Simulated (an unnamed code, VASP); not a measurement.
## One calculation of SrI2, two programs

```xyz
3
Lattice="4.6190 0.0000 0.0000 -2.3095 4.0002 0.0000 0.0000 0.0000 32.0000" Properties=species:S:1:pos:R:3 pbc="T T T"
Sr    0.0000    0.0000   16.0000
I     0.0000    2.6668   17.9896
I     0.0000    2.6668   14.0104
```

Change from the starting cell: biaxial strain +0.020, then relaxed in part.

Alike in both runs: functional PBE; dispersion D3(BJ); k mesh 6 × 6 × 1; occupations gaussian, width 0.02 eV; no spin polarisation.

The unnamed code relaxed the structure, and its values are those at the end. VASP's run is a single point on that final structure, the one shown.

|  | VASP | unnamed code |
| --- | --- | --- |
| version | VASP 6.6.1 | unnamed code |
| potentials or method | VASP PAW PBE potentials, release 64 (Sr_sv, I) | scalar-relativistic, plane waves, PAW |
| plane-wave cutoff (eV) | 400 | 420 |
| valence electrons in the cell | 24 | 44 |

VASP gave:

* gap on the k mesh at the Fermi level (eV): 3.69
* least direct gap on the mesh (eV): 3.70
* rms of the force components (eV/Å): 0.006

Problem. Estimate the unnamed code's values.

Solution. gap on the k mesh at the Fermi level (eV): 3.71; least direct gap on the mesh (eV): 3.72; rms of the force components (eV/Å): 0.000.

VASP's potentials hold 24 valence electrons a cell and the unnamed code's 44, so a difference there can come from the potentials and not from the codes. The unnamed code's warnings: stress scf threshold loose.

Neither program's run includes spin-orbit coupling.
